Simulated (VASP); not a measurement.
# GaN (P6_3mc) in VASP: single point with HSE06

Aim: the single point of GaN with HSE06.

Program: VASP 6.6.1. These are calculated values, not measurements. Logs are shortened: lines on timing, memory, paths and dates and some standing lists are left out, and cuts for length are marked.

## 1. The cell of the first run

The structure is hexagonal, space group P6_3mc (No. 186). Conventional cell: a = 3.189 Å, b = 3.189 Å, c = 5.185 Å, α = 90.00°, β = 90.00°, γ = 120.00°. Within 2.6 Å of Ga (site symmetry 3m) lie 4 N at 1.95 Å. Within 2.6 Å of N (site symmetry 3m) lie 4 Ga at 1.95 Å.

## 2. Single point, HSE06

POSCAR reads:

```
GaN
1.0
    3.1889999985      0.0000000000      0.0000000000
   -1.5944999992      2.7617550113      0.0000000000
    0.0000000000      0.0000000000      5.1850000000
Ga N
2 2
Direct
    0.3333333333      0.6666666667      0.0000000000
    0.6666666667      0.3333333333      0.5000000000
    0.3333333333      0.6666666667      0.3770000000
    0.6666666667      0.3333333333      0.8770000000
```

INCAR.step1 reads:

```
SYSTEM = GaN
PREC     = Accurate       ! precision mode
ENCUT    = 520            ! plane-wave cutoff, eV
EDIFF    = 1E-5           ! SCF threshold, eV
ISMEAR   = 0              ! smearing method
SIGMA    = 0.03           ! smearing width, eV
LREAL    = .FALSE.        ! projectors in reciprocal space
LASPH    = .TRUE.         ! aspherical terms in the spheres
NELM     = 100            ! most SCF steps
ALGO     = Normal         ! electronic algorithm
ISIF     = 2              ! what is computed and relaxed
LWAVE    = .TRUE.         ! write WAVECAR
GGA      = PE             ! functional
NBANDS   = 26             ! bands
KPAR     = 2
```

INCAR.step2 reads:

```
SYSTEM = GaN
PREC     = Accurate       ! precision mode
ENCUT    = 520            ! plane-wave cutoff, eV
EDIFF    = 1E-6           ! SCF threshold, eV
ISMEAR   = 0              ! smearing method
SIGMA    = 0.03           ! smearing width, eV
LREAL    = .FALSE.        ! projectors in reciprocal space
LASPH    = .TRUE.         ! aspherical terms in the spheres
NELM     = 100            ! most SCF steps
ALGO     = Normal         ! electronic algorithm
ISIF     = 2              ! what is computed and relaxed
LWAVE    = .FALSE.        ! write WAVECAR
LCHARG   = .TRUE.         ! write CHGCAR
GGA      = PE             ! functional
LHFCALC  = .TRUE.         ! exact exchange
HFSCREEN = 0.2079         ! screening, 1/A
PRECFOCK = Normal       
LVHAR    = .TRUE.       
ISTART   = 1            
NBANDS   = 26             ! bands
KPAR     = 2
```

KPOINTS reads:

```
Automatic mesh
0
G
  6 6 4
  0 0 0
```

Potentials or basis: VASP PAW PBE potentials, release 64 (Ga_d, N).

Run with:

```sh
$ cat potpaw_PBE.64/Ga_d/POTCAR potpaw_PBE.64/N/POTCAR > POTCAR
$ cp INCAR.step1 INCAR
$ mpirun -np 2 vasp_std > vasp.out
$ cp INCAR.step2 INCAR
$ mpirun -np 2 vasp_std > vasp.out
```

OUTCAR:

```text
SYSTEM = GaN
   PREC = Accurate
   ENCUT = 520
   EDIFF = 1E-6
   ISMEAR = 0
   LREAL = .FALSE.
   LASPH = .TRUE.
   NELM = 100
   ISIF = 2
   GGA = PE
   LHFCALC = .TRUE.
   HFSCREEN = 0.2079
   PRECFOCK = Normal
   ISTART = 1

 ion  position               nearest neighbor table
   1  0.333  0.667  0.000-   4 1.95   4 1.95   4 1.95   3 1.95
   2  0.667  0.333  0.500-   3 1.95   3 1.95   3 1.95   4 1.95
   3  0.333  0.667  0.377-   2 1.95   2 1.95   2 1.95   1 1.95
   4  0.667  0.333  0.877-   1 1.95   1 1.95   1 1.95   2 1.95

  LATTYP: Found a hexagonal cell.
 ALAT       =     3.1889999985
 C/A-ratio  =     1.6259015373

  Lattice vectors:

 A1 = (   3.1889999985,   0.0000000000,   0.0000000000)
 A2 = (  -1.5944999992,   2.7617550113,   0.0000000000)
 A3 = (   0.0000000000,   0.0000000000,   5.1850000000)

Analysis of symmetry for initial positions (statically):
=====================================================================
 Subroutine PRICEL returns:
 Original cell was already a primitive cell.

 Routine SETGRP: Setting up the symmetry group for a
 hexagonal supercell.

 Subroutine GETGRP returns: Found 12 space group operations
 (whereof  6 operations were pure point group operations)
 out of a pool of 24 trial point group operations.

The static configuration has the point symmetry C_3v.
 The point group associated with its full space group is C_6v.

Analysis of symmetry for dynamics (positions and initial velocities):
=====================================================================
 Subroutine PRICEL returns:
 Original cell was already a primitive cell.

 Routine SETGRP: Setting up the symmetry group for a
 hexagonal supercell.

 Subroutine GETGRP returns: Found 12 space group operations
 (whereof  6 operations were pure point group operations)
 out of a pool of 24 trial point group operations.

The dynamic configuration has the point symmetry C_3v.
 The point group associated with its full space group is C_6v.

 Subroutine INISYM returns: Found 12 space group operations
 (whereof  6 operations are pure point group operations),
 and found     1 'primitive' translations

[... 98 lines left out ...]
   IBRION =     -1    ionic relax: 0-MD 1-quasi-New 2-CG
   NFREE  =      0    steps in history (QN), initial steepest desc. (CG)
   ISIF   =      2    stress and relaxation
   ISYM   =      3    0-nonsym 1-usesym 2-fastsym
   POTIM  = 0.5000    time-step for ionic-motion
   TEBEG  =    0.0;   TEEND  =   0.0 temperature during run
   PSTRESS=    0.0 pullay stress
   NELECT =      36.0000    total number of electrons
   NUPDOWN=      -1.0000    fix difference up-down
   EMIN   =  10.00;   EMAX   =-10.00  energy-range for DOS
   EFERMI =   0.00;   METHOD = LEGACY
   ISMEAR =     0;   SIGMA  =   0.03  broadening in eV -4-tet -1-fermi 0-gaus
   EFERMI_NEDOS =   21; number of points for ismear=-14 and -15
   IALGO  =     38    algorithm
   IMIX   =      1    mixing-type and parameters
     AMIX     =   0.40;   BMIX     =  1.00
     AMIX_MAG =   1.60;   BMIX_MAG =  1.00
  volume/ion in A,a.u.               =      11.42        77.04
  Fermi-wavevector in a.u.,A,eV,Ry     =   1.512329  2.857887 31.118402  2.287138
  Thomas-Fermi vector in A             =   2.622267
   LORBIT       =      0    0 simple, 1 ext, 2 COOP (PROOUT), +10 PAW based schemes
   GGA     = PE    functional components
   LHFCALC =     T    Hartree Fock is set to
   PRECFOCK=normal    Normal, Fast or Accurate (Low or Medium for compatibility)
   ENCUT4O =  -1.0   cutoff for four orbital integrals eV
   NKREDX  =     1    reduce k-point grid by
   NKREDY  =     1    reduce k-point grid by
   NKREDZ  =     1    reduce k-point grid by
   AEXX    =    0.2500 exact exchange contribution
   HFSCREEN=    0.2079 screening length (either q_TF or 0.3 A-1)
   HFSCREENC=   0.2079 screening length for correlation (either q_TF or 0.3 A-1)
   ENCUTFOCK=  -1.0 apply spherical cutoff to Coloumb kernel
   IVDW    =     0    specifies the selected vdW correction
   LEPSILON=     F    determine dielectric tensor
   LRPA    =     F    only Hartree local field effects (RPA)
 non-spin polarized calculation
 Gauss-broadening in eV      SIGMA  =   0.03
  energy-cutoff  :      520.00
  volume of cell :       45.67
 maximum number of plane-waves:      1260
 NGX is ok and might be reduce to    24

 number of electron      35.9999985 magnetization

 Free energy of the ion-electron system (eV)
  ---------------------------------------------------
  ext. energy  EPLUGINS =         0.00000000
  ---------------------------------------------------
  free energy    TOTEN  =       -29.51634489 eV

  energy without entropy =      -29.51634489  energy(sigma->0) =      -29.51634489

 E-fermi :   4.6424     XC(G=0):  -9.5651

 val. band max:        4.4984890634   @ k =   0.0000   0.0000   0.0000
 cond. band min:       7.6879930060   @ k =   0.0000   0.0000   0.0000
 fundamental gap:      3.1895039426
 Fermi energy:         4.6423836208

 k-point     1 :       0.0000    0.0000    0.0000
  band No.  band energies     occupation
      1     -12.9897      2.00000
      2     -12.3671      2.00000
      3     -11.0679      2.00000
      4     -11.0515      2.00000
      5     -11.0515      2.00000
      6     -10.9914      2.00000
[... 598 lines left out ...]
     25      20.0340      0.00000
     26      20.0343      0.00000

------------------------ aborting loop because EDIFF is reached ----------------------------------------

  FORCE on cell =-STRESS in cart. coord.  units (eV):
  Direction    XX          YY          ZZ          XY          YZ          ZX
  --------------------------------------------------------------------------------------
  -------------------------------------------------------------------------------------
  Total       -0.2659439     -0.2659439     -0.2161427     -0.0000000      0.0000000      0.0000000
  in kB       -9.3306559     -9.3306559     -7.5833772     -0.0000000      0.0000000      0.0000000
  external PRESSURE =      -8.7482297 kB  Pullay stress =       0.0000000 kB

 VOLUME and BASIS-vectors are now :
 -----------------------------------------------------------------------------
  energy-cutoff  :      520.00
  volume of cell :       45.67
      direct lattice vectors                 reciprocal lattice vectors
     3.188999998  0.000000000  0.000000000     0.313577924  0.181044299  0.000000000
    -1.594499999  2.761755011  0.000000000     0.000000000  0.362088598  0.000000000
     0.000000000  0.000000000  5.185000000     0.000000000  0.000000000  0.192864031

 POSITION                                       TOTAL-FORCE (eV/Angst)
 -----------------------------------------------------------------------------------
     -0.00000      1.84117      0.00000        -0.000000      0.000000     -0.015659
      1.59450      0.92059      2.59250         0.000000     -0.000000     -0.015659
     -0.00000      1.84117      1.95475         0.000000      0.000000      0.015659
      1.59450      0.92059      4.54725         0.000000      0.000000      0.015659
 -----------------------------------------------------------------------------------
    total drift:                               -0.000000     -0.000011      0.000137

  FREE ENERGIE OF THE ION-ELECTRON SYSTEM (eV)
  ---------------------------------------------------
  free  energy   TOTEN  =       -29.5163448949 eV

  energy  without entropy=      -29.5163448949  energy(sigma->0) =      -29.51634489
```

It took 60 min on 2 MPI ranks of Intel Xeon Platinum 8488C (Sapphire Rapids), shared host; peak memory 0.27 GiB.

Results:

```
Free energy            : -29.5163 eV
Pressure               : -0.9 GPa
Largest force          : 0.016 eV/Å
Band gap on the k mesh : 3.19 eV
```

Forces in eV/Å, atoms in the order of the input:
```
Ga   0.000  0.000 -0.016
Ga   0.000  0.000 -0.016
N    0.000  0.000  0.016
N    0.000  0.000  0.016
```

Caveat: the PAW data sets were made with another functional, which shifts forces and pressure a little.
